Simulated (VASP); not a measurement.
# SrSbPt (P-6m2) in VASP: single point with LDA

Aim: the single point of SrSbPt with LDA.

Everything below comes from runs of VASP 6.6.1. Logs are shortened: lines on timing, memory, paths and dates and some standing lists are left out, and cuts for length are marked.

### 1 The cell of the first run

Symmetry: P-6m2, No. 187, hexagonal system. Conventional cell: a = 4.507 Å, b = 4.507 Å, c = 4.640 Å, α = 90.00°, β = 90.00°, γ = 120.00°. Sr (site symmetry -6m2) has 6 Sb at 3.49 Å and 6 Pt at 3.49 Å and 8 Sr at 4.51 to 4.64 Å within 4.7 Å. Sb (site symmetry -6m2) has 3 Pt at 2.60 Å and 6 Sr at 3.49 Å within 3.5 Å. Within 3.5 Å of Pt (site symmetry -6m2) lie 3 Sb at 2.60 Å and 6 Sr at 3.49 Å.

### 2 Single point, LDA

The input, INCAR:

```
  PREC = Accurate
  ENCUT = 500
  EDIFF = 1E-6
  ISMEAR = 0
  SIGMA = 0.05
  LREAL = False
  LASPH = True
  NELM = 120
  ALGO = Normal
  ISIF = 2
  LWAVE = False
  LCHARG = False
  NBANDS = 20
  GGA_COMPAT = False
```

The input, KPOINTS:

```
Automatic mesh
0
Gamma
  12 12 8
```

The input, POSCAR:

```
SrSbPt
1.0
    4.5071737100      0.0000000000      0.0000000000
   -2.2535868600      3.9033269400      0.0000000000
    0.0000000000      0.0000000000      4.6399805300
Sr Sb Pt
1 1 1
Direct
    0.0000000000      0.0000000000      0.0000000000
    0.6666666700      0.3333333300      0.5000000000
    0.3333333300      0.6666666700      0.5000000000
```

Potentials or basis: VASP PAW LDA potentials, release 64 (Sr_sv, Sb, Pt).

Command:

```
$ cat potpaw_LDA.64/Sr_sv/POTCAR potpaw_LDA.64/Sb/POTCAR potpaw_LDA.64/Pt/POTCAR > POTCAR
$ mpirun -np 1 vasp_std > vasp.out
```

OUTCAR:

```text
PREC = Accurate
   ENCUT = 500
   EDIFF = 1E-6
   ISMEAR = 0
   LREAL = False
   LASPH = True
   NELM = 120
   ISIF = 2

 ion  position               nearest neighbor table
   1  0.000  0.000  0.000-   2 3.49   3 3.49   2 3.49   3 3.49   2 3.49   2 3.49   3 3.49   3 3.49
                             2 3.49   2 3.49   3 3.49   3 3.49
   2  0.667  0.333  0.500-   3 2.60   3 2.60   3 2.60   1 3.49   1 3.49   1 3.49   1 3.49   1 3.49
                             1 3.49
   3  0.333  0.667  0.500-   2 2.60   2 2.60   2 2.60   1 3.49   1 3.49   1 3.49   1 3.49   1 3.49
                             1 3.49

  LATTYP: Found a hexagonal cell.
 ALAT       =     4.5071737100
 C/A-ratio  =     1.0294656538

  Lattice vectors:

 A1 = (   4.5071737100,   0.0000000000,   0.0000000000)
 A2 = (  -2.2535868600,   3.9033269400,   0.0000000000)
 A3 = (   0.0000000000,   0.0000000000,   4.6399805300)

Analysis of symmetry for initial positions (statically):
=====================================================================
 Subroutine PRICEL returns:
 Original cell was already a primitive cell.

 Routine SETGRP: Setting up the symmetry group for a
 hexagonal supercell.

 Subroutine GETGRP returns: Found 12 space group operations
 (whereof 12 operations were pure point group operations)
 out of a pool of 24 trial point group operations.

The static configuration has the point symmetry D_3h.

Analysis of symmetry for dynamics (positions and initial velocities):
=====================================================================
 Subroutine PRICEL returns:
 Original cell was already a primitive cell.

 Routine SETGRP: Setting up the symmetry group for a
 hexagonal supercell.

 Subroutine GETGRP returns: Found 12 space group operations
 (whereof 12 operations were pure point group operations)
 out of a pool of 24 trial point group operations.

The dynamic configuration has the point symmetry D_3h.

 Subroutine INISYM returns: Found 12 space group operations
 (whereof 12 operations are pure point group operations),
 and found     1 'primitive' translations

----------------------------------------------------------------------------------------

                                     Primitive cell

  volume of cell :      81.6311

  direct lattice vectors                    reciprocal lattice vectors
     4.507173710  0.000000000  0.000000000     0.221868529  0.128095855  0.000000000
    -2.253586860  3.903326940  0.000000000     0.000000000  0.256191709  0.000000000
     0.000000000  0.000000000  4.639980530     0.000000000  0.000000000  0.215518146

  length of vectors
     4.507173710  4.507173719  4.639980530     0.256191710  0.256191709  0.215518146

  position of ions in fractional coordinates (direct lattice)
     0.000000000  0.000000000  0.000000000
     0.666666670  0.333333330  0.500000000
     0.333333330  0.666666670  0.500000000

  ion indices of the primitive-cell ions
   primitive index   ion index
                 1           1
                 2           2
                 3           3

----------------------------------------------------------------------------------------

 KPOINTS: Automatic mesh

Automatic generation of k-mesh.
 Grid dimensions read from file:
 generate k-points for:   12   12    8

 Generating k-lattice:

  Cartesian coordinates                     Fractional coordinates (reciprocal lattice)
     0.018489044  0.010674655  0.000000000     0.083333333  0.000000000  0.000000000
     0.000000000  0.021349309  0.000000000     0.000000000  0.083333333  0.000000000
     0.000000000  0.000000000  0.026939768     0.000000000  0.000000000  0.125000000

  Length of vectors
     0.021349309  0.021349309  0.026939768

  Shift w.r.t. Gamma in fractional coordinates (k-lattice)
     0.000000000  0.000000000  0.000000000

 Subroutine IBZKPT returns following result:
 ===========================================

 Found     95 irreducible k-points:

 Following reciprocal coordinates:
            Coordinates               Weight
  0.000000  0.000000  0.000000      1.000000
  0.083333  0.000000  0.000000      6.000000
  0.166667  0.000000  0.000000      6.000000
  0.250000  0.000000  0.000000      6.000000
  0.333333 -0.000000  0.000000      6.000000
  0.416667 -0.000000  0.000000      6.000000
[... 16 lines left out ...]
  0.250000  0.000000  0.125000     12.000000
  0.333333 -0.000000  0.125000     12.000000
 [... further k-points ...]
   k-points           NKPTS =     95   k-points in BZ     NKDIM =     95   number of bands    NBANDS=     20
   number of dos      NEDOS =    301   number of ions     NIONS =      3
   total plane-waves  NPLWV =  46656
   dimension x,y,z NGX =    36 NGY =   36 NGZ =   36
   dimension x,y,z NGXF=    72 NGYF=   72 NGZF=   72
   ions per type =               1   1   1
   NGX,Y,Z   is equivalent  to a cutoff of  13.28, 13.28, 12.90 a.u.
   NGXF,Y,Z  is equivalent  to a cutoff of  26.56, 26.56, 25.80 a.u.
 SYSTEM =  unknown system
   PREC   = accura    normal or accurate (medium, high low for compatibility)
   ISTART =      0    job   : 0-new  1-cont  2-samecut
   ICHARG =      2    charge: 1-file 2-atom 10-const
   ISPIN  =      1    spin polarized calculation?
   LNONCOLLINEAR =      F non collinear calculations
   LSORBIT =      F    spin-orbit coupling
   LASPH  =      T    aspherical Exc in radial PAW
   ENCUT  =  500.0 eV  36.75 Ry    6.06 a.u.   8.22  8.22  8.46*2*pi/ulx,y,z
   NELM   =    120;   NELMIN=  2; NELMDL= -5     # of ELM steps
   EDIFF  = 0.1E-05   stopping-criterion for ELM
   LREAL  =      F    real-space projection
   EDIFFG = 0.1E-04   stopping-criterion for IOM
   NSW    =      0    number of steps for IOM
   IBRION =     -1    ionic relax: 0-MD 1-quasi-New 2-CG
   NFREE  =      0    steps in history (QN), initial steepest desc. (CG)
   ISIF   =      2    stress and relaxation
   ISYM   =      2    0-nonsym 1-usesym 2-fastsym
   POTIM  = 0.5000    time-step for ionic-motion
   TEBEG  =    0.0;   TEEND  =   0.0 temperature during run
   PSTRESS=    0.0 pullay stress
   NELECT =      25.0000    total number of electrons
   NUPDOWN=      -1.0000    fix difference up-down
   EMIN   =  10.00;   EMAX   =-10.00  energy-range for DOS
   EFERMI =   0.00;   METHOD = LEGACY
   ISMEAR =     0;   SIGMA  =   0.05  broadening in eV -4-tet -1-fermi 0-gaus
   EFERMI_NEDOS =   21; number of points for ismear=-14 and -15
   IALGO  =     38    algorithm
   IMIX   =      4    mixing-type and parameters
     AMIX     =   0.40;   BMIX     =  1.00
     AMIX_MAG =   1.60;   BMIX_MAG =  1.00
  volume/ion in A,a.u.               =      27.21       183.62
  Fermi-wavevector in a.u.,A,eV,Ry     =   1.103493  2.085300 16.567780  1.217697
  Thomas-Fermi vector in A             =   2.239952
   LORBIT       =      0    0 simple, 1 ext, 2 COOP (PROOUT), +10 PAW based schemes
   GGA     = CA    functional components
   LHFCALC =     F    Hartree Fock is set to
   AEXX    =    0.0000 exact exchange contribution
   IVDW    =     0    specifies the selected vdW correction
   LEPSILON=     F    determine dielectric tensor
   LRPA    =     F    only Hartree local field effects (RPA)
 non-spin polarized calculation
 Gauss-broadening in eV      SIGMA  =   0.05
  energy-cutoff  :      500.00
  volume of cell :       81.63
 maximum number of plane-waves:      2094
 NGX is ok and might be reduce to    36

 number of electron      25.0000000 magnetization

 Free energy of the ion-electron system (eV)
  ---------------------------------------------------
  ext. energy  EPLUGINS =         0.00000000
  ---------------------------------------------------
  free energy    TOTEN  =       -17.03265210 eV

  energy without entropy =      -17.03125624  energy(sigma->0) =      -17.03195417

 E-fermi :   5.2740     XC(G=0): -10.0984

 val. band max:        5.2619491754   @ k =   0.3333  -0.0000   0.0000
 cond. band min:       5.2888724533   @ k =   0.0833   0.0833   0.2500
 fundamental gap:      0.0269232779
 Fermi energy:         5.2740397229

 k-point     1 :       0.0000    0.0000    0.0000
  band No.  band energies     occupation
      1     -29.7126      2.00000
      2     -11.8144      2.00000
      3     -11.8103      2.00000
      4     -11.8103      2.00000
      5      -5.1227      2.00000
      6       0.9399      2.00000
[... 12 lines left out ...]
     19      10.7214      0.00000
     20      10.7214      0.00000

 k-point     2 :       0.0833    0.0000    0.0000
  band No.  band energies     occupation
      1     -29.7123      2.00000
      2     -11.8193      2.00000
      3     -11.8133      2.00000
      4     -11.8121      2.00000
      5      -5.0629      2.00000
      6       0.8741      2.00000
[... 12 lines left out ...]
     19      10.3174      0.00000
     20      10.7882      0.00000

 k-point     3 :       0.1667    0.0000    0.0000
  band No.  band energies     occupation
      1     -29.7113      2.00000
      2     -11.8434      2.00000
      3     -11.8168      2.00000
      4     -11.8101      2.00000
      5      -4.8928      2.00000
      6       0.7044      2.00000
[... 12 lines left out ...]
     19      10.1950      0.00000
     20      11.0631      0.00000

 k-point     4 :       0.2500    0.0000    0.0000
  band No.  band energies     occupation
      1     -29.7099      2.00000
      2     -11.8756      2.00000
      3     -11.8233      2.00000
      4     -11.8059      2.00000
      5      -4.6419      2.00000
      6       0.4922      2.00000
[... 12 lines left out ...]
     19      10.2404      0.00000
     20      11.5665      0.00000

 k-point     5 :       0.3333   -0.0000    0.0000
  band No.  band energies     occupation
      1     -29.7086      2.00000
      2     -11.9072      2.00000
      3     -11.8298      2.00000
      4     -11.8016      2.00000
      5      -4.3632      2.00000
      6       0.2982      2.00000
[... 12 lines left out ...]
     19      10.1102      0.00000
     20      12.1572      0.00000
[... 353 lines left out ...]
      6       0.8722      2.00000
[... 12 lines left out ...]
     19      10.6426      0.00000
     20      10.8122      0.00000

 k-point    22 :       0.1667    0.0000    0.1250
  band No.  band energies     occupation
      1     -29.7110      2.00000
      2     -11.8429      2.00000
      3     -11.8230      2.00000
      4     -11.8159      2.00000
      5      -4.8406      2.00000
      6       0.7190      2.00000
[... 12 lines left out ...]
     19      10.5255      0.00000
     20      10.9100      0.00000

 k-point    23 :       0.2500    0.0000    0.1250
  band No.  band energies     occupation
      1     -29.7096      2.00000
      2     -11.8736      2.00000
      3     -11.8224      2.00000
      4     -11.8180      2.00000
      5      -4.6035      2.00000
      6       0.5256      2.00000
[... 12 lines left out ...]
     19      10.5047      0.00000
     20      11.1859      0.00000

 k-point    24 :       0.3333   -0.0000    0.1250
  band No.  band energies     occupation
      1     -29.7083      2.00000
      2     -11.9042      2.00000
      3     -11.8288      2.00000
      4     -11.8125      2.00000
      5      -4.3404      2.00000
      6       0.3458      2.00000
[... 12 lines left out ...]
     19      10.7897      0.00000
     20      11.5424      0.00000

 [... further k-points ...]
[... 5 lines left out ...]
  --------------------------------------------------------------------------------------
  -------------------------------------------------------------------------------------
  Total       -1.6194614     -1.6194615     -2.0998164      0.0000000     -0.0000000      0.0000000
  in kB      -31.7852633    -31.7852634    -41.2132184      0.0000000     -0.0000000      0.0000000
  external PRESSURE =     -34.9279150 kB  Pullay stress =       0.0000000 kB

 VOLUME and BASIS-vectors are now :
 -----------------------------------------------------------------------------
  energy-cutoff  :      500.00
  volume of cell :       81.63
      direct lattice vectors                 reciprocal lattice vectors
     4.507173710  0.000000000  0.000000000     0.221868529  0.128095855  0.000000000
    -2.253586860  3.903326940  0.000000000     0.000000000  0.256191709  0.000000000
     0.000000000  0.000000000  4.639980530     0.000000000  0.000000000  0.215518146

 POSITION                                       TOTAL-FORCE (eV/Angst)
 -----------------------------------------------------------------------------------
      0.00000      0.00000      0.00000         0.000000      0.000000      0.000000
      2.25359      1.30111      2.31999        -0.000000     -0.000000      0.000000
     -0.00000      2.60222      2.31999         0.000000      0.000000      0.000000
 -----------------------------------------------------------------------------------
    total drift:                                0.000006     -0.000004      0.000000

  FREE ENERGIE OF THE ION-ELECTRON SYSTEM (eV)
  ---------------------------------------------------
  free  energy   TOTEN  =       -17.0326520953 eV

  energy  without entropy=      -17.0312562352  energy(sigma->0) =      -17.03195417
```

Wall time 2.2 min (1 thread of Intel Xeon 8259CL, shared host); peak memory 0.3 GiB.

Results:

```
Free energy            : -17.0327 eV
Pressure               : -3.5 GPa
Band gap on the k mesh : zero (an odd number of electrons rules out a gap without spin polarisation)
```

Stress tensor (GPa, compression positive):
```
-3.18  0.00  0.00
 0.00 -3.18  0.00
 0.00  0.00 -4.12
```

Caveat: the cell stands under tension; spin-orbit coupling is left out, which moves the levels of the heavy elements.

The gap in the log of VASP goes by the Fermi energy; the results here count the filled bands.